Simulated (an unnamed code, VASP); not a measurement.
## GaAs: VASP beside the unnamed code

```
Ga As
1.0
     2.69904    0.00000    0.00000
     0.00000    5.39486    0.00000
     0.00000    0.00000    2.74438
Ga As
1 1
Direct
  0.00000 0.50000 0.82477
  0.00000 0.00000 0.82523
```

Change from the starting cell: strain -0.0100 x Voigt [0, 1, 0, 0, 0, 0], atoms carried along.

Alike in both runs: task single point; functional PBE; k mesh 22 × 12 × 22; occupations gaussian, width 0.15 eV; no spin polarisation.

|  | VASP | unnamed code |
| --- | --- | --- |
| version | VASP 6.6.1 | unnamed code |
| potentials or method | VASP PAW PBE potentials, release 64 (Ga_d, As), cutoff 520 eV | scalar-relativistic, plane waves, PAW |
| valence electrons in the cell | 18 | 28 |

|  | VASP | unnamed code | unnamed code less VASP |
| --- | --- | --- | --- |
| gap on the k mesh at the Fermi level (eV) | none | none | - |
| pressure (GPa) | 0.7 | 0.6 | -0.15 |
| traceless stress, the component that is largest in VASP (GPa) | -1.92 | -1.90 | +0.018 |

A gap of «none» marks a metal or a gap that the smearing closes. The functional is the same, so the differences come from potentials, cutoffs and numerics. VASP's potentials hold 18 valence electrons a cell and the unnamed code's 28, so a difference there can come from the potentials and not from the codes.

Run times:

|  | VASP | unnamed code |
| --- | --- | --- |
| wall time | not given | 21 s |
| run on | 1 core | 1 thread |
| processor | Intel Xeon 6975P-C (Granite Rapids) | AMD EPYC 9R45 (Zen 5) |
| launch command | `mpirun -np 1 vasp_std > vasp.out` | `dft run input.yaml --threads 1 --pin off --max-ram 2560MiB --backend cpu --events-out ev --progress --plain --runs-dir out` |

Each time is that of a single run on a shared host, so it is rough. A time includes anything else that the run computed. The unnamed code was a development build. These times show the scale of the cost.
